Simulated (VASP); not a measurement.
# P (Im-3m) in VASP: notebook

Runs on P. Level: PBEsol+D3(BJ). Tasks: relaxation of cell and atoms, single point.

Program: VASP 6.6.1. These are calculated values, not measurements. Logs are shortened: lines on timing, memory, paths and dates and some standing lists are left out, and cuts for length are marked.

## Step 1: The cell of the first run

The structure is cubic, space group Im-3m (No. 229). Conventional cell: a = 2.577 Å, b = 2.577 Å, c = 2.577 Å, α = 90.00°, β = 90.00°, γ = 90.00°. Within 3.0 Å of P (site symmetry m-3m) lie 14 P at 2.23 to 2.58 Å.

This isn't the form of P at room conditions, which is orthorhombic.

## Step 2: Relaxation of cell and atoms, PBEsol+D3(BJ), target pressure 48 GPa, at which the enthalpy is minimised

The input, INCAR:

```
SYSTEM = P
PREC = Accurate
ENCUT = 500
EDIFF = 1E-7
ISMEAR = 0
SIGMA = 0.1
LREAL = .FALSE.
LASPH = .TRUE.
NELM = 120
ALGO = Normal
ISIF = 3
LWAVE = .FALSE.
LCHARG = .FALSE.
GGA = PS
IVDW = 12
IBRION = 2
NSW = 70
EDIFFG = -0.004
PSTRESS = 480.0
GGA_COMPAT = .FALSE.
NELMIN = 4
```

The input, KPOINTS:

```
Automatic mesh
0
G
  24 24 24
  0 0 0
```

The input, POSCAR:

```
P
1.0
   -1.2883983735      1.2883983735      1.2883983735
    1.2883983735     -1.2883983735      1.2883983735
    1.2883983735      1.2883983735     -1.2883983735
P
1
Direct
    0.0000000000      0.0000000000      0.0000000000
```

Potentials or basis: VASP PAW PBE potentials, release 64 (P).

Started as:

```console
$ cat potpaw_PBE.64/P/POTCAR > POTCAR
$ mpirun -np 1 vasp_std > vasp.out
```

OUTCAR:

```text
SYSTEM = P
   PREC = Accurate
   ENCUT = 500
   EDIFF = 1E-7
   ISMEAR = 0
   LREAL = .FALSE.
   LASPH = .TRUE.
   NELM = 120
   ISIF = 3
   GGA = PS
   IVDW = 12
   IBRION = 2
   NSW = 70
   EDIFFG = -0.004
   PSTRESS = 480.0
   NELMIN = 4
 IVDW          = 12

 ion  position               nearest neighbor table
   1  0.000  0.000  0.000-

  LATTYP: Found a body centered cubic cell.
 ALAT       =     2.5767967470

  Lattice vectors:

 A1 = (  -1.2883983735,   1.2883983735,   1.2883983735)
 A2 = (   1.2883983735,  -1.2883983735,   1.2883983735)
 A3 = (   1.2883983735,   1.2883983735,  -1.2883983735)

Analysis of symmetry for initial positions (statically):
=====================================================================
 Subroutine PRICEL returns:
 Original cell was already a primitive cell.

 Routine SETGRP: Setting up the symmetry group for a
 body centered cubic supercell.

 Subroutine GETGRP returns: Found 48 space group operations
 (whereof 48 operations were pure point group operations)
 out of a pool of 48 trial point group operations.

The static configuration has the point symmetry O_h .

Analysis of symmetry for dynamics (positions and initial velocities):
=====================================================================
 Subroutine PRICEL returns:
 Original cell was already a primitive cell.

 Routine SETGRP: Setting up the symmetry group for a
 body centered cubic supercell.

 Subroutine GETGRP returns: Found 48 space group operations
 (whereof 48 operations were pure point group operations)
 out of a pool of 48 trial point group operations.

The dynamic configuration has the point symmetry O_h .

 Subroutine INISYM returns: Found 48 space group operations
 (whereof 48 operations are pure point group operations),
 and found     1 'primitive' translations

----------------------------------------------------------------------------------------

                                     Primitive cell

  volume of cell :       8.5548

  direct lattice vectors                    reciprocal lattice vectors
    -1.288398373  1.288398373  1.288398373     0.000000000  0.388078726  0.388078726
     1.288398373 -1.288398373  1.288398373     0.388078726  0.000000000  0.388078726
     1.288398373  1.288398373 -1.288398373     0.388078726  0.388078726  0.000000000

  length of vectors
     2.231571443  2.231571443  2.231571443     0.548826198  0.548826198  0.548826198

  position of ions in fractional coordinates (direct lattice)
     0.000000000  0.000000000  0.000000000
[... 75 lines left out ...]
   NELM   =    120;   NELMIN=  4; NELMDL= -5     # of ELM steps
   EDIFF  = 0.1E-06   stopping-criterion for ELM
   LREAL  =      F    real-space projection
   EDIFFG = -.4E-02   stopping-criterion for IOM
   NSW    =     70    number of steps for IOM
   IBRION =      2    ionic relax: 0-MD 1-quasi-New 2-CG
   NFREE  =      1    steps in history (QN), initial steepest desc. (CG)
   ISIF   =      3    stress and relaxation
   ISYM   =      2    0-nonsym 1-usesym 2-fastsym
   POTIM  = 0.5000    time-step for ionic-motion
   TEBEG  =    0.0;   TEEND  =   0.0 temperature during run
   PSTRESS=  480.0 pullay stress
   NELECT =       5.0000    total number of electrons
   NUPDOWN=      -1.0000    fix difference up-down
   EMIN   =  10.00;   EMAX   =-10.00  energy-range for DOS
   EFERMI =   0.00;   METHOD = LEGACY
   ISMEAR =     0;   SIGMA  =   0.10  broadening in eV -4-tet -1-fermi 0-gaus
   EFERMI_NEDOS =   21; number of points for ismear=-14 and -15
   IALGO  =     38    algorithm
   IMIX   =      4    mixing-type and parameters
     AMIX     =   0.40;   BMIX     =  1.00
     AMIX_MAG =   1.60;   BMIX_MAG =  1.00
  volume/ion in A,a.u.               =       8.55        57.73
  Fermi-wavevector in a.u.,A,eV,Ry     =   1.368762  2.586585 25.490650  1.873510
  Thomas-Fermi vector in A             =   2.494698
   LORBIT       =      0    0 simple, 1 ext, 2 COOP (PROOUT), +10 PAW based schemes
   GGA     = PS    functional components
   LHFCALC =     F    Hartree Fock is set to
   AEXX    =    0.0000 exact exchange contribution
   IVDW    =    12    specifies the selected vdW correction
   LEPSILON=     F    determine dielectric tensor
   LRPA    =     F    only Hartree local field effects (RPA)
 conjugate gradient relaxation of ions
 non-spin polarized calculation
 Gauss-broadening in eV      SIGMA  =   0.10
  energy-cutoff  :      500.00
  volume of cell :        8.55
 maximum number of plane-waves:       236
   NGX =  9   NGY =  9   NGZ =  9

--------------------------------------- Ionic step        1  -------------------------------------------

 number of electron       5.0000002 magnetization

 Free energy of the ion-electron system (eV)
  ---------------------------------------------------
  ext. energy  EPLUGINS =         0.00000000
  ---------------------------------------------------
  free energy    TOTEN  =        -3.80415563 eV

  energy without entropy =       -3.80243444  energy(sigma->0) =       -3.80329503

------------------------ aborting loop because EDIFF is reached ----------------------------------------

 Edisp (eV)   -0.67036

 E8    (eV) :    -0.3988
[... 32 lines left out ...]
--------------------------------------- Ionic step        2  -------------------------------------------

 number of electron       4.9999996 magnetization

 E-fermi :   9.9170     XC(G=0): -11.6414

 val. band max:        9.9051170148   @ k =  -0.2917   0.3750   0.1250
 cond. band min:       9.9520027962   @ k =  -0.2083   0.2917   0.0417
 fundamental gap:      0.0468857815
 Fermi energy:         9.9169784613

 k-point     1 :       0.0000    0.0000    0.0000
  band No.  band energies     occupation
      1      -6.5012      2.00000
      2      17.1583      0.00000
      3      17.1583      0.00000
      4      17.1583      0.00000
      5      22.0098      0.00000
      6      22.0098      0.00000
[... 284 lines left out ...]
  energy  without entropy=       -5.3521038365  energy(sigma->0) =       -5.35299762

  enthalpy is  TOTEN    =        -2.2330082183 eV   P V=        3.1208831853

[... ionic steps 4 to 16 ...]

--------------------------------------- Ionic step       17  -------------------------------------------

 number of electron       5.0000002 magnetization

------------------------ aborting loop because EDIFF is reached ----------------------------------------
[... 77 lines left out ...]
--------------------------------------- Ionic step       19  -------------------------------------------

 number of electron       5.0000002 magnetization

 Free energy of the ion-electron system (eV)
  ---------------------------------------------------
  ext. energy  EPLUGINS =         0.00000000
  ---------------------------------------------------
  free energy    TOTEN  =        -4.74124437 eV

  energy without entropy =       -4.73944292  energy(sigma->0) =       -4.74034364

 E-fermi :  15.5405     XC(G=0): -13.1079

 val. band max:       15.5372131990   @ k =  -0.2500   0.2500   0.0417
 cond. band min:      15.5582909022   @ k =   0.2083   0.1667   0.0000
 fundamental gap:      0.0210777032
 Fermi energy:        15.5404607019

 k-point     1 :       0.0000    0.0000    0.0000
  band No.  band energies     occupation
      1      -5.0198      2.00000
      2      26.4779      0.00000
      3      26.4779      0.00000
      4      26.4779      0.00000
      5      28.4054      0.00000
      6      28.4054      0.00000
[... 243 lines left out ...]
  energy  without entropy=       -5.2993650086  energy(sigma->0) =       -5.30026573

  enthalpy is  TOTEN    =        -2.2361849243 eV   P V=        3.0649815338

 reached required accuracy - stopping structural energy minimisation
```

OSZICAR:

```text
N       E                     dE             d eps       ncg     rms          rms(c)
DAV:   1     0.242512424704E+01    0.24251E+01   -0.24525E+03  5736   0.617E+02
DAV:   2    -0.377639699678E+01   -0.62015E+01   -0.56773E+01  7224   0.671E+01
DAV:   3    -0.382939276738E+01   -0.52996E-01   -0.52798E-01  5952   0.663E+00
[... 121 lines left out ...]
       N       E                     dE             d eps       ncg     rms          rms(c)
DAV:   1    -0.474124631513E+01   -0.23311E-02   -0.78654E-05  5562   0.613E-02    0.138E-02
DAV:   2    -0.474124507736E+01    0.12378E-05   -0.84395E-07  5532   0.967E-03    0.724E-03
DAV:   3    -0.474124440173E+01    0.67563E-06   -0.93714E-07  5604   0.691E-03    0.147E-03
DAV:   4    -0.474124436844E+01    0.33297E-07   -0.15801E-09  2478   0.477E-04
  19 F= -.22361849E+01 E0= -.22352842E+01  d E =-.126218E-04
```

Wall time 80 s (1 thread of Intel Xeon (Emerald Rapids), shared host); peak memory 0.13 GiB.

Results:

```yaml
Free_energy: -5.3012 eV
Relaxed_volume: 10.23 Å³/atom
Relaxed_cell: a = 2.369 Å, b = 2.369 Å, c = 2.369 Å, α = 109.47°, β = 109.47°, γ = 109.47°
Space_group_after_relaxing_to_0.1_Å: Im-3m (No. 229)
Energy_change_on_relaxing_the_run_minimises_the_enthalpy: -826.7 meV/atom
Ionic_steps: 19
Pressure_after_relaxing: 48.0 GPa
Band_gap_on_the_k_mesh: zero (an odd number of electrons rules out a gap without spin polarisation)
Dispersion_energy_per_atom: -0.560 eV
```

Step by step:
```
step  energy change (eV)  largest force (eV/Å)  pressure (GPa)  volume (Å³)
   1              0.0000                0.0000          119.63         8.55
   2             -1.1383                0.0000           -8.61        14.22
   3             -0.8794                0.0000           42.66        10.42
   4             -0.8332                0.0000           47.32        10.25
   5             -0.8225                0.0000           48.38        10.22
   6             -0.8225                0.0000           48.37        10.22
   7             -0.8227                0.0000           48.35        10.22
   8             -0.8227                0.0000           48.35        10.22
   9             -0.8227                0.0000           48.35        10.22
  10             -0.8227                0.0000           48.35        10.22
  11             -0.8227                0.0000           48.35        10.22
  12             -0.8227                0.0000           48.35        10.22
  13             -0.8228                0.0000           48.35        10.22
  14             -0.8228                0.0000           48.34        10.22
  15             -0.8230                0.0000           48.33        10.22
  16             -0.8232                0.0000           48.31        10.22
  17             -0.8237                0.0000           48.26        10.22
  18             -0.8247                0.0000           48.16        10.22
  19             -0.8267                0.0000           47.97        10.23
```

Final structure:
```yaml
crystal:
  lattice:
    - [-1.36756, 1.36756, 1.36756]
    - [1.36756, -1.36756, 1.36756]
    - [1.36756, 1.36756, -1.36756]
  atoms:
    - { symbol: P, position: [0.00000, 0.00000, 0.00000] }
```

Levels at points of the mesh, in eV from the Fermi level:
```csv
k point,band 1,band 2,band 3,band 4,band 5,band 6
"(0.00, 0.00, 0.00)",-20.56,10.94,10.94,10.94,12.86,12.86
"(0.50, 0.00, 0.00)",-11.36,-10.99,3.74,6.78,7.16,9.74
"(0.50, 0.50, 0.50)",-3.59,-3.59,-3.59,-1.21,0.31,0.31
```

Caveat: the cell is relaxed towards a set pressure, so the run minimises the enthalpy, not the energy; the volume moved by over 15 % at a fixed basis, so the end points are rough; the PAW data sets were made with another functional, which shifts forces and pressure a little; an odd number of electrons without spin polarisation forces a metal; a magnetic or distorted state may lie lower.

## Step 3: Relaxation of cell and atoms, PBEsol+D3(BJ), target pressure 1e-06 GPa, at which the enthalpy is minimised

This run uses another cell than the first one, of 13.05 Å³/atom.

The input, INCAR:

```
PREC = Accurate
ENCUT = 500
EDIFF = 1E-7
ISMEAR = 0
SIGMA = 0.1
LREAL = F
LASPH = T
NELM = 120
ALGO = Normal
ISIF = 3
LWAVE = F
LCHARG = F
GGA = PS
IVDW = 12
IBRION = 2
NSW = 70
EDIFFG = -0.004
PSTRESS = 9.999999999999999e-06
GGA_COMPAT = F
NELMIN = 4
```

The input, KPOINTS:

```
Automatic mesh
0
Gamma
  24 24 24
```

The input, POSCAR:

```
P
1.0
   -1.4832846876      1.4832846876      1.4832846876
    1.4832846876     -1.4832846876      1.4832846876
    1.4832846876      1.4832846876     -1.4832846876
P
1
Direct
    0.0000000000      0.0000000000      0.0000000000
```

Potentials or basis: VASP PAW PBE potentials, release 64 (P).

Started as:

```console
$ cat potpaw_PBE.64/P/POTCAR > POTCAR
$ mpirun -np 1 vasp_std > vasp.out
```

Run time: 28 s. Hardware: 1 thread of Intel Xeon 8481C, shared host; peak memory 0.15 GiB.

The run converged. Its results:

* Free energy: -5.6472 eV
* Pressure after relaxing: 0.0 GPa
* Band gap on the k mesh: zero (an odd number of electrons rules out a gap without spin polarisation)
* Dispersion energy per atom: -0.437 eV

Final structure:
```
P
1.0
    -1.48328    1.48328    1.48328
     1.48328   -1.48328    1.48328
     1.48328    1.48328   -1.48328
P
1
Cartesian
  0.0000 0.0000 0.0000
```

Levels at points of the mesh, in eV from the Fermi level:
```
           k point  band 1  band 2  band 3  band 4  band 5  band 6
(0.00, 0.00, 0.00)  -17.41    8.06    8.06    8.06   12.26   12.26
(0.50, 0.00, 0.00)  -10.25   -8.62    2.77    5.75    7.26    8.56
(0.50, 0.50, 0.50)   -3.49   -2.83   -2.83   -2.83    1.90    1.90
```

Caveat: the cell is relaxed towards a set pressure, so the run minimises the enthalpy, not the energy; the PAW data sets were made with another functional, which shifts forces and pressure a little; an odd number of electrons without spin polarisation forces a metal; a magnetic or distorted state may lie lower.

## Step 4: Single point, PBEsol+D3(BJ)

This run uses another cell than the first one, of 13.05 Å³/atom.

The input, INCAR:

```
ALGO = Normal ; EDIFF = 1E-6
ENCUT = 500 ; GGA = PS
GGA_COMPAT = False ; ISIF = 2
ISMEAR = 0 ; IVDW = 12
LASPH = True ; LCHARG = False
LREAL = False ; LWAVE = False
NBANDS = 8 ; NELM = 120
PREC = Accurate ; SIGMA = 0.1
```

The input, KPOINTS:

```
k-points
0
Gamma
  24 24 24
```

POSCAR is that of step 3.

Started as:

```console
$ cat potpaw_PBE.64/P/POTCAR > POTCAR
$ mpirun -np 1 vasp_std > vasp.out
```

It took 17 s on 1 thread of Intel Xeon 8481C, shared host; peak memory 0.16 GiB.

It converged, with:

```yaml
Free_energy: -5.6472 eV
Pressure: 0.0 GPa
Band_gap_on_the_k_mesh: zero (an odd number of electrons rules out a gap without spin polarisation)
Dispersion_energy_per_atom: -0.437 eV
```

Levels at points of the mesh, in eV from the Fermi level:
| k point | band 1 | band 2 | band 3 | band 4 | band 5 | band 6 |
| --- | --- | --- | --- | --- | --- | --- |
| (0.00, 0.00, 0.00) | -17.41 | 8.06 | 8.06 | 8.06 | 12.26 | 12.26 |
| (0.50, 0.00, 0.00) | -10.25 | -8.62 | 2.77 | 5.75 | 7.26 | 8.56 |
| (0.50, 0.50, 0.50) | -3.49 | -2.83 | -2.83 | -2.83 | 1.90 | 1.90 |

Caveat: the PAW data sets were made with another functional, which shifts forces and pressure a little; an odd number of electrons without spin polarisation forces a metal; a magnetic or distorted state may lie lower.

## Step 5: Overview

| task | cell | gap on the mesh (eV) | pressure (GPa) |
| --- | --- | --- | --- |
| relaxation of cell and atoms | relaxed to 48 GPa from a = 2.232 Å, angles 109.5°, 1 atom | none | 48.0 |
| relaxation of cell and atoms | relaxed to 1e-06 GPa from a = 2.569 Å, angles 109.5°, 1 atom | none | 0.0 |
| single point | a = 2.569 Å, angles 109.5°, 1 atom | none | 0.0 |

Alike in all rows: level PBEsol+D3(BJ); potentials or basis VASP PAW PBE potentials, release 64 (P); no spin polarisation; k mesh 24 × 24 × 24; cutoff (eV) 500; smearing gaussian 0.1 eV.

Caveats: the PAW data sets were made with another functional, which shifts forces and pressure a little; an odd number of electrons without spin polarisation forces a metal; a magnetic or distorted state may lie lower; the cell is relaxed towards a set pressure, so the run minimises the enthalpy, not the energy (at least some runs); the volume moved by over 15 % at a fixed basis, so the end points are rough (at least some runs).

Absolute energies hang on the potentials; compare differences alone.

The gap in the log of VASP goes by the Fermi energy; the results here count the filled bands.